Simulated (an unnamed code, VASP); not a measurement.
Two plane-wave programs on TiH

```xyz
4
Lattice="2.9475 0.0000 0.0000 0.0000 2.9475 0.0000 0.0000 0.0000 4.5681" Properties=species:S:1:pos:R:3 pbc="T T T"
Ti    1.4994    0.0191    2.3101
Ti    2.9249    1.4331    0.0019
H     0.0432    0.0457    1.1352
H     0.0091    0.0173    3.4058
```

Alike in both runs: task single point; functional r2SCAN; k mesh 5 × 5 × 4; no spin polarisation.

|  | VASP | unnamed code |
| --- | --- | --- |
| version | VASP 6.6.1 | unnamed code |
| potentials or method | VASP PAW PBE potentials, release 64 (Ti_sv, H), cutoff 520 eV | plane waves, PAW |
| occupations | fermi-dirac, width 0.1 eV | fermi-dirac |
| valence electrons in the cell | 26 | 26 |

VASP gave:

```
pressure (GPa)                                                : 0.4
traceless stress, the component that is largest in VASP (GPa) : 0.89
rms of the force components (eV/Å)                            : 0.323
```

Task: Which values does the unnamed code return?

Result: Pressure (GPa): 0.0; traceless stress, the component that is largest in VASP (GPa): 0.89; rms of the force components (eV/Å): 0.321.

VASP's potentials were made for PBE, not for r2SCAN. Atom by atom the forces differ by 0.003 eV/Å (rms over components). The unnamed code's warnings: stress scf threshold loose.

The k mesh is coarse, so the values compare programs but aren't converged.
